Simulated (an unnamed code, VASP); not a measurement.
## Al in VASP and in the unnamed code

```
CELL_PARAMETERS angstrom
0.00000 1.99166 1.99166
1.99166 0.00000 1.99166
1.99166 1.99166 0.00000
ATOMIC_POSITIONS crystal
Al 0.00000 0.00000 0.00000
```

Alike in both runs: functional LDA; k mesh 16 × 16 × 16; occupations fermi-dirac, width 0.05 eV; no spin polarisation.

The unnamed code relaxed the structure, and its values are those at the end. VASP's run is a single point on that final structure, the one shown.

|  | VASP | unnamed code |
| --- | --- | --- |
| version | VASP 6.6.1 | unnamed code |
| potentials or method | VASP PAW LDA potentials, release 64 (Al), cutoff 520 eV | plane-wave PAW DFT |
| valence electrons in the cell | 3 | 3 |

The unnamed code gave:

```
pressure (GPa) : 0.0
```

Q: What did VASP give for the same quantities?

A: Pressure (GPa): 0.1.

LDA's correlation is that of Perdew and Zunger in VASP and of Perdew and Wang (1992) in the unnamed code.

Time and hardware:

- unnamed code: 1.7 s of wall time on 2 threads of an AMD EPYC 7R13 (Zen 3), started by `dft run input.yaml --threads 2 --pin off --max-ram 20725MiB --backend cpu --events-out ev --progress --plain --runs-dir out`.

Each run was timed once on a host shared with other jobs, which can slow it. The unnamed code's time covers its whole relaxation, of 5 steps. The unnamed code was a development build.
